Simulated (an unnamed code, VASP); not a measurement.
# One calculation of Mg2AlCoC6N6, two programs

```
Mg Al Co C N
1.0
     0.00000    5.05606    5.05606
     5.05606    0.00000    5.05606
     5.05606    5.05606    0.00000
Mg Al Co C N
2 1 1 6 6
Direct
  0.25000 0.25000 0.25000
  0.75000 0.75000 0.75000
  0.50000 0.50000 0.50000
  0.00000 0.00000 0.00000
  0.81224 0.18776 0.18776
  0.18776 0.81224 0.18776
  0.18776 0.18776 0.81224
  0.18776 0.81224 0.81224
  0.81224 0.18776 0.81224
  0.81224 0.81224 0.18776
  0.69674 0.30326 0.30326
  0.30326 0.69674 0.30326
  0.30326 0.30326 0.69674
  0.30326 0.69674 0.69674
  0.69674 0.30326 0.69674
  0.69674 0.69674 0.30326
```

Alike in both runs: functional PBE; k mesh 6 × 6 × 6; occupations gaussian, width 0.1 eV; no spin polarisation.

The unnamed code relaxed the structure, and its values are those at the end. VASP's run is a single point on that final structure, the one shown.

|  | VASP | unnamed code |
| --- | --- | --- |
| version | VASP 6.6.1 | unnamed code |
| potentials or method | VASP PAW PBE potentials, release 64 (Mg, Al, Co, C, N) | scalar-relativistic, plane waves, PAW |
| plane-wave cutoff (eV) | 520 | 420 |
| valence electrons in the cell | 70 | 94 |

|  | VASP | unnamed code | unnamed code less VASP |
| --- | --- | --- | --- |
| gap on the k mesh at the Fermi level (eV) | 0.05 | 0.07 | +0.018 |
| least direct gap on the mesh (eV) | 0.05 | 0.07 | +0.018 |
| pressure (GPa) | 0.5 | 0.0 | -0.44 |
| rms of the force components (eV/Å) | 0.209 | 0.002 | -0.2075 |

One of these differences is far larger than is usual between the two programs; its cause wasn't traced. With one functional, cell and mesh, what is left measures potentials, basis and numerics. VASP's potentials hold 70 valence electrons a cell and the unnamed code's 94, so a difference there can come from the potentials and not from the codes.

Noted on VASP's run: the standard files for N, O and F lose accuracy on very short bonds.

Time and hardware:

|  | unnamed code | VASP |
| --- | --- | --- |
| wall time | 66 s | not given |
| run on | 1 thread | 1 core |
| processor | Arm Neoverse V2 | Intel Xeon Platinum 8488C (Sapphire Rapids) |
| launch command | `dft run input.yaml --threads 1 --pin off --max-ram 2560MiB --backend cpu --events-out ev --progress --plain --runs-dir out` | `mpirun -np 1 vasp_std > vasp.out` |

Each time is that of a single run on a host shared with other jobs, which can slow it. The unnamed code's time covers its whole relaxation, of 4 steps. The unnamed code was a development build.
